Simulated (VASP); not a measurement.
The system is MgRe.

```xyz
2
Lattice="3.1422 0.0000 0.0000 -1.5711 2.7212 0.0000 0.0000 0.0000 5.0393" Properties=species:S:1:pos:R:3 pbc="T T T"
Mg    0.0000    1.8142    0.0000
Re    1.5711    0.9071    2.5196
```

The cell was generated, and may not be a known phase.

| Property | Result |
| --- | --- |
| Program | VASP 6.6.1 |
| Task | relaxation of cell and atoms |
| Functional | PBE |
| Potentials or basis | VASP PAW PBE potentials, release 64 (Mg, Re) |
| Cutoff | 600 eV |
| k mesh | 7 × 7 × 4 |
| Occupations | gaussian, width 0.2 eV |
| Spin | no spin polarisation |

At the start: pressure -25.7 GPa; volume 21.54 Å³/atom.

Q: Where does the relaxation end?

A: Over 6 steps the energy falls by 621.7 meV/atom and the volume is 16.01 Å³/atom (-25.7 %); space group P-6m2 (No. 187, to 0.1 Å) before and after.

Step by step:
| step | energy change (eV) | largest force (eV/Å) | pressure (GPa) | volume (Å³) |
| --- | --- | --- | --- | --- |
| 1 | 0.0000 | 0.0000 | -25.67 | 43.09 |
| 2 | 0.1727 | 0.0000 | 76.58 | 24.89 |
| 3 | -1.2375 | 0.0000 | -2.29 | 32.46 |
| 4 | -1.2413 | 0.0000 | -0.53 | 32.12 |
| 5 | -1.2417 | 0.0000 | 0.53 | 31.93 |
| 6 | -1.2434 | 0.0000 | 0.41 | 32.02 |

Final structure:
```cif
data_structure
_symmetry_space_group_name_H-M 'P 1'
_symmetry_Int_Tables_number 1
_cell_length_a 2.7920
_cell_length_b 2.7920
_cell_length_c 4.7424
_cell_angle_alpha 90.000
_cell_angle_beta 90.000
_cell_angle_gamma 120.000
_cell_volume 32.02
loop_
_atom_site_label
_atom_site_type_symbol
_atom_site_fract_x
_atom_site_fract_y
_atom_site_fract_z
_atom_site_occupancy
Mg1 Mg 0.33333 0.66667 0.00000 1
Re1 Re 0.66667 0.33333 0.50000 1
```

Caveat: the volume moved by over 15 % at a fixed basis, so the end points are rough.

The PBE cell relaxation behind this (2 atoms in its input) took 72 s of wall time on one MPI rank of Intel Xeon (Emerald Rapids). The command was `mpirun -np 1 vasp_std > vasp.out`. The host was shared with other jobs, which can slow a run.
